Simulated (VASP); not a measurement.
Input of a VASP 6.6.1 run:

File INCAR:

```
SYSTEM = SnO2
PREC = Accurate ; ENCUT = 520
EDIFF = 1E-6 ; ISMEAR = 0
SIGMA = 0.05 ; LREAL = .False.
LASPH = .True. ; NELM = 100
ALGO = Normal ; ISIF = 2
LWAVE = .False. ; LCHARG = .False.
GGA = CA ; NBANDS = 35
```

The input KPOINTS:

```
Automatic mesh
0
Gamma
  6 6 8
  0 0 0
```

Contents of POSCAR:

```
SnO2
1.0
    4.5088142593      0.0000000000      0.0000000000
    0.0000000000      4.9368375785      0.0000000000
    0.0000000000      0.0000000000      3.1900194031
Sn O
2 4
Direct
    0.5000000000      0.5000000000      0.5000000000
    0.0000000000      0.0000000000      0.0000000000
    0.3055669669      0.3065721211      0.0000000000
    0.8055669669      0.1934278789      0.5000000000
    0.1944330331      0.8065721211      0.5000000000
    0.6944330331      0.6934278789      0.0000000000
```

Potentials or basis: VASP PAW LDA potentials, release 64 (Sn_d, O).

Run with:

```sh
$ cat potpaw_LDA.64/Sn_d/POTCAR potpaw_LDA.64/O/POTCAR > POTCAR
$ mpirun -np 1 vasp_std > vasp.out
```

(1) What does it give for the largest force?

(2) Estimate the pressure.

## Answers

(1) 0.060 eV/Å.

(2) 1.1 GPa.

Caveat: the cell differs from its parent crystal (strain -0.0450 x Voigt [1, -1, 0, 0, 0, 0]); the stress differs along the axes, from -3 to 4 GPa.

Time and hardware: a run of the LDA single point behind this (6 atoms in its input) took 58 s on one MPI rank of Intel Xeon 6975P-C (Granite Rapids). The host was shared with other jobs.
